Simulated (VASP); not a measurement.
Here is a VASP 6.6.1 calculation.

Contents of INCAR:

```
  ALGO = Normal
  EDIFF = 1E-8
  ENCUT = 600
  IBRION = 6
  ISIF = 3
  ISMEAR = 0
  LASPH = T
  LCHARG = F
  LMIXTAU = T
  LREAL = F
  LWAVE = F
  METAGGA = R2SCAN
  NBANDS = 11
  NELM = 60
  NFREE = 2
  NSW = 1
  POTIM = 0.015
  PREC = Accurate
  SIGMA = 0.01
```

Contents of KPOINTS:

```
k-points
0
Gamma
  12 12 12
```

POSCAR

```
C
1.0
    0.0000000000      1.7675122453      1.7675122453
    1.7675122453      0.0000000000      1.7675122453
    1.7675122453      1.7675122453      0.0000000000
C
2
Direct
    0.5000000000      0.5000000000      0.5000000000
    0.7500000000      0.7500000000      0.7500000000
```

Potentials or basis: VASP PAW PBE potentials, release 64 (C).

Launch:

```bash
$ cat potpaw_PBE.64/C/POTCAR > POTCAR
$ mpirun -np 1 vasp_std > vasp.out
```

Question: Estimate the elastic constants C11, C12, C44.

Answer: 1162, 149, 619 GPa.

Question: Estimate the Voigt bulk modulus.

Answer: 487 GPa.

Question: Predict the highest phonon frequency at Γ.

Answer: 1355 cm⁻¹.

Clamped-ion elastic tensor (GPa):
```
1162  149  149    0    0    0
 149 1162  149    0    0    0
 149  149 1162    0    0    0
   0    0    0  624    0    0
   0    0    0    0  624    0
   0    0    0    0    0  624
```

Pressure term: the cell is under a pressure of 10.4 GPa, the mean of the first three numbers on the first "in kB" line of OUTCAR. VASP's IBRION = 6 tables leave the pressure out of the nine constants of the upper-left block (C11, C12, …, C33). This is a convention, and it matters only for a stressed cell: the moduli and the test of stability need the slopes of stress against strain, which include it. So 10.4 GPa was added to those nine, and the others, such as C44, are unchanged. That makes C11 1162 GPa in place of 1152, and the Voigt bulk modulus 487 GPa in place of 476.

Caveat: the cell is under stress, which shifts elastic constants; the PAW data sets were made with another functional, which shifts forces and pressure a little.

The r2SCAN elastic-constant run behind this (2 atoms in its input) took 27 min (wall time) on one MPI rank of Intel Xeon Platinum 8488C (Sapphire Rapids). The host was shared with other jobs.
